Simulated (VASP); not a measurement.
# AcS2 (Fm-3m) in VASP: a series of runs, part 2 of 2

VASP 6.6.1. Earlier steps stand in the parts before.

### Step 3. Single point, PBEsol

This run uses another cell than the first one, of 27.73 Å³/atom.

File INCAR:

```
SYSTEM = AcS2
PREC = Accurate ; ENCUT = 500
EDIFF = 1E-6 ; ISMEAR = 0
SIGMA = 0.05 ; LREAL = .False.
LASPH = .True. ; NELM = 200
ALGO = Normal ; ISIF = 2
LWAVE = .False. ; LCHARG = .False.
GGA = PS ; NBANDS = 18
GGA_COMPAT = .False. ; LMAXMIX = 6
```

File KPOINTS:

```
Automatic mesh
0
Gamma
  8 8 8
  0 0 0
```

File POSCAR:

```
AcS2
1.0
    0.0000000000      3.4647210407      3.4647210407
    3.4647210407      0.0000000000      3.4647210407
    3.4647210407      3.4647210407      0.0000000000
Ac S
1 2
Direct
    0.0000000000      0.0000000000      0.0000000000
    0.2500000000      0.2500000000      0.2500000000
    0.7500000000      0.7500000000      0.7500000000
```

Potentials or basis: VASP PAW PBE potentials, release 64 (Ac, S).

The run is started by

```console
cat potpaw_PBE.64/Ac/POTCAR potpaw_PBE.64/S/POTCAR > POTCAR
mpirun -np 1 vasp_std > vasp.out
```

OUTCAR:

```text
SYSTEM = AcS2
   PREC = Accurate
   ENCUT = 500
   EDIFF = 1E-6
   ISMEAR = 0
   LREAL = .False.
   LASPH = .True.
   NELM = 200
   ISIF = 2
   GGA = PS

 ion  position               nearest neighbor table
   1  0.000  0.000  0.000-   3 3.00   3 3.00   3 3.00   2 3.00   3 3.00   2 3.00   2 3.00   2 3.00

   2  0.250  0.250  0.250-   1 3.00   1 3.00   1 3.00   1 3.00
   3  0.750  0.750  0.750-   1 3.00   1 3.00   1 3.00   1 3.00

  LATTYP: Found a face centered cubic cell.
 ALAT       =     6.9294420814

  Lattice vectors:

 A1 = (   0.0000000000,   3.4647210407,   3.4647210407)
 A2 = (   3.4647210407,   0.0000000000,   3.4647210407)
 A3 = (   3.4647210407,   3.4647210407,   0.0000000000)

Analysis of symmetry for initial positions (statically):
=====================================================================
 Subroutine PRICEL returns:
 Original cell was already a primitive cell.

 Routine SETGRP: Setting up the symmetry group for a
 face centered cubic supercell.

 Subroutine GETGRP returns: Found 48 space group operations
 (whereof 48 operations were pure point group operations)
 out of a pool of 48 trial point group operations.

[... 165 lines left out ...]

 val. band max:        3.7710269255   @ k =   0.2500   0.1250   0.0000
 cond. band min:       3.7980135166   @ k =  -0.3750   0.2500   0.0000
 fundamental gap:      0.0269865912
 Fermi energy:         3.7827705616

 k-point     1 :       0.0000    0.0000    0.0000
  band No.  band energies     occupation
      1     -29.4820      2.00000
      2      -9.3102      2.00000
      3      -9.3102      2.00000
      4      -9.3102      2.00000
      5      -7.9784      2.00000
      6      -6.4626      2.00000
[... 481 lines left out ...]
      5      -6.8263      2.00000
      6      -6.1765      2.00000
[... 10 lines left out ...]
     17      10.4045      0.00000
     18      10.4580      0.00000

 [... further k-points ...]

------------------------ aborting loop because EDIFF is reached ----------------------------------------

  FORCE on cell =-STRESS in cart. coord.  units (eV):
  Direction    XX          YY          ZZ          XY          YZ          ZX
  --------------------------------------------------------------------------------------
  -------------------------------------------------------------------------------------
  Total        0.1370306      0.1370306      0.1370306     -0.0000000     -0.0000000      0.0000000
  in kB        2.6393283      2.6393283      2.6393283     -0.0000000     -0.0000000      0.0000000
  external PRESSURE =       2.6393283 kB  Pullay stress =       0.0000000 kB

 VOLUME and BASIS-vectors are now :
 -----------------------------------------------------------------------------
  energy-cutoff  :      500.00
  volume of cell :       83.18
      direct lattice vectors                 reciprocal lattice vectors
     0.000000000  3.464721041  3.464721041    -0.144311763  0.144311763  0.144311763
     3.464721041  0.000000000  3.464721041     0.144311763 -0.144311763  0.144311763
     3.464721041  3.464721041  0.000000000     0.144311763  0.144311763 -0.144311763

 POSITION                                       TOTAL-FORCE (eV/Angst)
 -----------------------------------------------------------------------------------
      0.00000      0.00000      0.00000         0.000000      0.000000      0.000000
      1.73236      1.73236      1.73236        -0.000000     -0.000000      0.000000
      5.19708      5.19708      5.19708        -0.000000      0.000000     -0.000000
 -----------------------------------------------------------------------------------
    total drift:                                0.000000      0.000000      0.000000

  FREE ENERGIE OF THE ION-ELECTRON SYSTEM (eV)
  ---------------------------------------------------
  free  energy   TOTEN  =       -17.8797921735 eV

  energy  without entropy=      -17.8698319473  energy(sigma->0) =      -17.87481206
```

OSZICAR:

```text
N       E                     dE             d eps       ncg     rms          rms(c)
DAV:   1     0.199013340223E+03    0.19901E+03   -0.88694E+03  1044   0.107E+03
DAV:   2     0.799848389827E+01   -0.19101E+03   -0.18622E+03  1220   0.263E+02
DAV:   3    -0.167770854945E+02   -0.24776E+02   -0.24521E+02  1444   0.942E+01
DAV:   4    -0.181571779661E+02   -0.13801E+01   -0.13692E+01  1984   0.242E+01
DAV:   5    -0.181694831862E+02   -0.12305E-01   -0.12300E-01  1534   0.199E+00    0.170E+01
DAV:   6    -0.179012466871E+02    0.26824E+00   -0.62173E-01  1460   0.359E+00    0.109E+01
DAV:   7    -0.178851635384E+02    0.16083E-01   -0.37465E-01  1720   0.298E+00    0.142E+00
DAV:   8    -0.178784147998E+02    0.67487E-02   -0.78623E-02  1478   0.144E+00    0.271E-01
DAV:   9    -0.178792902828E+02   -0.87548E-03   -0.44953E-03  1600   0.443E-01    0.114E-01
DAV:  10    -0.178796131451E+02   -0.32286E-03   -0.30040E-04  1534   0.106E-01    0.327E-02
DAV:  11    -0.178797858663E+02   -0.17272E-03   -0.26510E-04  1336   0.748E-02    0.397E-02
DAV:  12    -0.178797906845E+02   -0.48183E-05   -0.15565E-05  1544   0.271E-02    0.161E-02
DAV:  13    -0.178797922668E+02   -0.15823E-05   -0.63213E-06  1408   0.130E-02    0.391E-03
DAV:  14    -0.178797921735E+02    0.93308E-07   -0.62636E-07  1236   0.621E-03
   1 F= -.17879792E+02 E0= -.17874812E+02  d E =-.996023E-02
```

Run time: 71 s. Hardware: 1 thread of Intel Xeon 8259CL, shared host; peak memory 0.23 GiB.

What came out:

```yaml
Free_energy: -17.8798 eV
Pressure: 0.3 GPa
Band_gap_on_the_k_mesh: zero (an odd number of electrons rules out a gap without spin polarisation)
```

Caveat: the PAW data sets were made with another functional, which shifts forces and pressure a little; spin-orbit coupling is left out, which moves the levels of the heavy elements; an odd number of electrons without spin polarisation forces a metal; a magnetic or distorted state may lie lower.

The gap in the log of VASP goes by the Fermi energy; the results here count the filled bands.